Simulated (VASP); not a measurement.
HBr, 2 atoms in the cell. The typed cell holds 2 atoms: a = 5.452 Å, b = 4.203 Å, c = 4.202 Å, α = 80.90°, β = 49.56°, γ = 49.54°. 

| Property | Result |
| --- | --- |
| Program | VASP 6.6.1 |
| Task | single point |
| Functional | PBEsol |
| Potentials or basis | VASP PAW PBE potentials, release 64 (H, Br) |
| Cutoff | 520 eV |
| k mesh | 9 × 9 × 9 |
| Occupations | fermi-dirac, width 0.02 eV |
| Spin | no spin polarisation |
| Dipole correction | no |
| Further INCAR settings | ALGO = Normal; EDIFF = 1e-06; NBANDS = 11 |

Potentials or basis: VASP PAW PBE potentials, release 64 (H, Br).

Command:

```sh
$ cat potpaw_PBE.64/H/POTCAR potpaw_PBE.64/Br/POTCAR > POTCAR
$ mpirun -np 1 vasp_std > vasp.out
```

Hardware: 1 thread of Intel(R) Xeon(R) Platinum 8488C (Sapphire Rapids), with other jobs on the host.

Problem. How long does it take, and how much memory?

Solution. It took 41 s on 1 thread of Intel(R) Xeon(R) Platinum 8488C (Sapphire Rapids), with other jobs on the host, peak memory 0.23 GiB. Counts: scf iterations 12, k points 125.
